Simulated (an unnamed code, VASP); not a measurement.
**C: VASP beside the unnamed code**

INCAR

```
PREC = Accurate ; ENCUT = 520
EDIFF = 1E-6 ; ISMEAR = 0
SIGMA = 0.01 ; LREAL = F
LASPH = T ; NELM = 80
ALGO = Normal ; ISIF = 2
LWAVE = F ; LCHARG = F
GGA = CA ; NBANDS = 36
```

KPOINTS

```
Automatic mesh
0
Gamma
  18 18 2
```

The input POSCAR:

```
C
1.0
    2.4448076730      0.0000000000      0.0000000000
   -1.2224038365      2.1172655521      0.0000000000
    0.0000000000      0.0000000000     20.7271006476
C
12
Direct
    0.0000000000      0.0000000000      0.9196872138
    0.3333333333      0.6666666667      0.9196611085
    0.0000000000      0.0000000000      0.7470055582
    0.3333333333      0.6666666667      0.7469794529
    0.6666666667      0.3333333333      0.2530205471
    0.0000000000      0.0000000000      0.2529944418
    0.6666666667      0.3333333333      0.0803388915
    0.0000000000      0.0000000000      0.0803127862
    0.3333333333      0.6666666667      0.5863538805
    0.6666666667      0.3333333333      0.5863277751
    0.3333333333      0.6666666667      0.4136722249
    0.6666666667      0.3333333333      0.4136461195
```

Input for the unnamed code:

```yaml
crystal:
  lattice:
    - [2.4448076995, 0.0, 0.0]
    - [-1.2224038498, 2.1172655752, 0.0]
    - [0.0, 0.0, 20.727108246]
  atoms:
    - { symbol: C, position: [0.0, 0.0, 0.9196873279] }
    - { symbol: C, position: [0.3333333333, 0.6666666667, 0.9196612247] }
    - { symbol: C, position: [0.0, 0.0, 0.747005442] }
    - { symbol: C, position: [0.3333333333, 0.6666666667, 0.7469793388] }
    - { symbol: C, position: [0.6666666667, 0.3333333333, 0.2530206612] }
    - { symbol: C, position: [0.0, 0.0, 0.252994558] }
    - { symbol: C, position: [0.6666666667, 0.3333333333, 0.0803387753] }
    - { symbol: C, position: [0.0, 0.0, 0.0803126721] }
    - { symbol: C, position: [0.3333333333, 0.6666666667, 0.5863539946] }
    - { symbol: C, position: [0.6666666667, 0.3333333333, 0.5863278913] }
    - { symbol: C, position: [0.3333333333, 0.6666666667, 0.4136721087] }
    - { symbol: C, position: [0.6666666667, 0.3333333333, 0.4136460054] }
basis:
  ecutwfc: 420
kpoints:
  mp_grid: { grid: [18, 18, 2] }
hamiltonian:
  xc: lda
scf:
  occupations: { method: gaussian, width: 0.01 }
output:
  forces: true
  stress: true
  eigenvalues: true
  write_density: true
  write_potential: true
  elf: true
  volumetric_format: npy
```

Alike in both runs: task single point; functional LDA; k mesh 18 × 18 × 2; occupations gaussian, width 0.01 eV; no spin polarisation.

|  | VASP | unnamed code |
| --- | --- | --- |
| version | VASP 6.6.1 | unnamed code |
| potentials or method | VASP PAW LDA potentials, release 64 (C) | scalar-relativistic, plane waves, PAW |
| plane-wave cutoff (eV) | 520 | 420 |
| valence electrons in the cell | 48 | 48 |

VASP gave:

* gap on the k mesh at the Fermi level (eV): 0.23
* least direct gap on the mesh (eV): 0.23
* pressure (GPa): 0.8
* traceless stress, the component that is largest in VASP (GPa): -0.93

**Question.** What did the unnamed code give for the same quantities?

**Answer.** gap on the k mesh at the Fermi level (eV): 0.23; least direct gap on the mesh (eV): 0.23; pressure (GPa): 0.0; traceless stress, the component that is largest in VASP (GPa): -0.03.

LDA's correlation is that of Perdew and Zunger in VASP and of Perdew and Wang (1992) in the unnamed code.

Cost of the runs:

|  | VASP | unnamed code |
| --- | --- | --- |
| wall time | not given | 10 s |
| run on | 1 core | 1 thread |
| processor | Intel Xeon Platinum 8259CL (Skylake/Cascade Lake) | virtual AMD Turin (Zen 5) |
| launch command | `mpirun -np 1 vasp_std > vasp.out` | `dft run input.yaml --threads 1 --pin off --max-ram 2560MiB --backend cpu --events-out ev --progress --plain --runs-dir out` |

Each run was timed once on a shared host, so it is rough. A run may also have computed things that aren't shown. The unnamed code was a development build. These times show the scale of the cost.
